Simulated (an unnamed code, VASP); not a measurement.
## CdS in VASP and in the unnamed code

```xyz
4
Lattice="4.1646 0.0000 0.0000 -2.0823 3.6067 0.0000 0.0000 0.0000 6.7660" Properties=species:S:1:pos:R:3 pbc="T T T"
Cd    0.0000    2.4044   -0.0065
Cd    2.0823    1.2022    3.3765
S     0.0000    2.4044    2.5438
S     2.0823    1.2022    5.9268
```

Alike in both runs: task single point; functional r2SCAN; k mesh 6 × 6 × 4; no spin polarisation.

```csv
,VASP,unnamed code
version,VASP 6.6.1,unnamed code
potentials or method,"VASP PAW PBE potentials, release 64 (Cd_sv_GW, S)","plane waves, PAW"
plane-wave cutoff (eV),700,500
occupations,"gaussian, width 0.01 eV",fixed
valence electrons in the cell,52,52
```

VASP gave:

* gap on the k mesh at the Fermi level (eV): 1.63
* pressure (GPa): -0.1

What did the unnamed code give for the same quantities?

gap on the k mesh at the Fermi level (eV): 1.63; pressure (GPa): 0.0.

VASP's potentials were made for PBE, not for r2SCAN.

Time and hardware:

- unnamed code: 6.4 s of wall time on 2 threads of an Arm Neoverse V2, started by `dft run input.yaml --threads 2 --pin off --max-ram 2764MiB --backend cpu --events-out ev --progress --plain --runs-dir out`.

Each run was timed once on a shared host, so it is rough. A time includes anything else that the run computed. The unnamed code was a development build. These times show the scale of the cost.
